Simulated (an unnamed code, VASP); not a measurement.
## TaTl in VASP and in the unnamed code

File INCAR:

```
PREC = Accurate
ENCUT = 600
EDIFF = 1E-7
ISMEAR = 0
SIGMA = 0.1
LREAL = F
LASPH = T
NELM = 100
ALGO = Fast
ISIF = 3
LWAVE = F
LCHARG = F
GGA = PE
IBRION = 2
NSW = 90
EDIFFG = -0.04
```

File KPOINTS:

```
regular mesh
0
Gamma
  6 6 4
```

The input POSCAR:

```
TaTl
1.0
    5.7239133076      0.0000000000      0.0000000000
   -2.8619566538      4.9570543334      0.0000000000
    0.0000000000      0.0000000000      4.6181573277
Ta Tl
3 3
Direct
    0.5000000000      0.0000000000      0.0000000000
    0.5000000000      0.5000000000      0.0000000000
    0.0000000000      0.5000000000      0.0000000000
    0.0000000000      0.0000000000      0.0000000000
    0.3333333333      0.6666666667      0.5000000000
    0.6666666667      0.3333333333      0.5000000000
```

Input for the unnamed code:

```yaml
crystal:
  lattice:
    - [5.7239133076, 0.0, 0.0]
    - [-2.8619566538, 4.9570543334, 0.0]
    - [0.0, 0.0, 4.6181573277]
  atoms:
    - { symbol: Ta, position: [0.5, 0.0, 0.0] }
    - { symbol: Ta, position: [0.5, 0.5, 0.0] }
    - { symbol: Ta, position: [0.0, 0.5, 0.0] }
    - { symbol: Tl, position: [0.0, 0.0, 0.0] }
    - { symbol: Tl, position: [0.3333333333, 0.6666666667, 0.5] }
    - { symbol: Tl, position: [0.6666666667, 0.3333333333, 0.5] }
basis:
  ecutwfc: 420
kpoints:
  mp_grid: { grid: [6, 6, 4] }
hamiltonian:
  xc: pbe
scf:
  occupations: { method: gaussian, width: 0.1 }
  lower_state_search: "off"
output:
  forces: true
  stress: true
  eigenvalues: true
relax:
  adjacent_minimum: "off"
  f_tol: 0.04
  max_steps: 70
  cell: { stress_tol: 0.4 }
```

Alike in both runs: task relaxation of cell and atoms; functional PBE; k mesh 6 × 6 × 4; occupations gaussian, width 0.1 eV; no spin polarisation.

|  | VASP | unnamed code |
| --- | --- | --- |
| version | VASP 6.6.1 | unnamed code |
| potentials or method | VASP PAW PBE potentials, release 64 (Ta_pv, Tl_d) | scalar-relativistic, plane waves, PAW |
| plane-wave cutoff (eV) | 600 | 420 |
| valence electrons in the cell | 72 | 78 |

|  | VASP | unnamed code | unnamed code less VASP |
| --- | --- | --- | --- |
| gap on the k mesh at the Fermi level, each at its own relaxed structure (eV) | none | none | - |
| relaxed volume (Å³/atom) | 24.48 | 24.51 | +0.030 |
| relaxed length of the cell vector where the two differ most in proportion (Å) | 5.070 | 5.076 | +0.0060 |

A gap of «none» marks a metal or a gap that the smearing closes. VASP's potentials hold 72 valence electrons a cell and the unnamed code's 78, so a difference there can come from the potentials and not from the codes.

Spin-orbit coupling is off throughout.

Cost of the runs:

|  | VASP | unnamed code |
| --- | --- | --- |
| wall time | not given | 59 s |
| run on | 1 core | 1 thread |
| processor | Intel Xeon Platinum 8259CL (Skylake/Cascade Lake) | Intel Xeon Platinum 8259CL (Skylake/Cascade Lake) |
| launch command | `mpirun -np 1 vasp_std > vasp.out` | `dft run input.yaml --threads 1 --pin off --max-ram 2560MiB --backend cpu --events-out ev --progress --plain --runs-dir out` |

Each run was timed once on a host shared with other jobs, which can slow it. The unnamed code's time covers its whole relaxation, of 5 steps. The unnamed code was a development build.
